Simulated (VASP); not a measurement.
Input of a VASP 6.6.1 run:

INCAR

```
ALGO = All ; EDIFF = 1E-6
ENCUT = 500 ; GGA = PE
GGA_COMPAT = False ; ISEARCH = 1
ISIF = 2 ; ISMEAR = 0
KPAR = 4 ; LASPH = True
LCHARG = True ; LREAL = False
LVHAR = True ; LWAVE = False
NBANDS = 71 ; NELM = 300
PREC = Accurate ; SIGMA = 0.2
```

File KPOINTS:

```
k-points
0
Gamma
  12 12 1
```

POSCAR

```
Ir2Ru3
1.0
    2.7355786765      0.0000000000      0.0000000000
   -1.3677893382      2.3690806279      0.0000000000
    0.0000000000      0.0000000000     21.6918206323
Ru Ir
6 4
Direct
    0.3333333333      0.6666666667      0.0482924351
    0.3333333333      0.6666666667      0.2500000000
    0.3333333333      0.6666666667      0.4517075649
    0.6666666667      0.3333333333      0.5482924351
    0.6666666667      0.3333333333      0.7500000000
    0.6666666667      0.3333333333      0.9517075649
    0.3333333333      0.6666666667      0.6495711979
    0.3333333333      0.6666666667      0.8504288021
    0.6666666667      0.3333333333      0.1495711979
    0.6666666667      0.3333333333      0.3504288021
```

Potentials or basis: VASP PAW PBE potentials, release 64 (Ru_pv, Ir).

Launch:

```console
$ cat potpaw_PBE.64/Ru_pv/POTCAR potpaw_PBE.64/Ir/POTCAR > POTCAR
$ mpirun -np 4 vasp_std > vasp.out
```

What does it give for the largest force?

0.061 eV/Å.

What does it give for the band gap on the k mesh?

Zero (bands 60 and 61 overlap by 2.45 eV).

Estimate the pressure.

0.3 GPa.

Stress tensor (GPa, compression positive):
```
 0.56  0.00  0.00
 0.00  0.56  0.00
 0.00  0.00 -0.29
```

Caveat: spin-orbit coupling is left out, which moves the levels of the heavy elements.

Cost: the PBE single point behind this (10 atoms in its input) needed 6.7 min on 4 MPI ranks of Intel Xeon Platinum 8259CL (Skylake/Cascade Lake). The host was shared with other jobs.
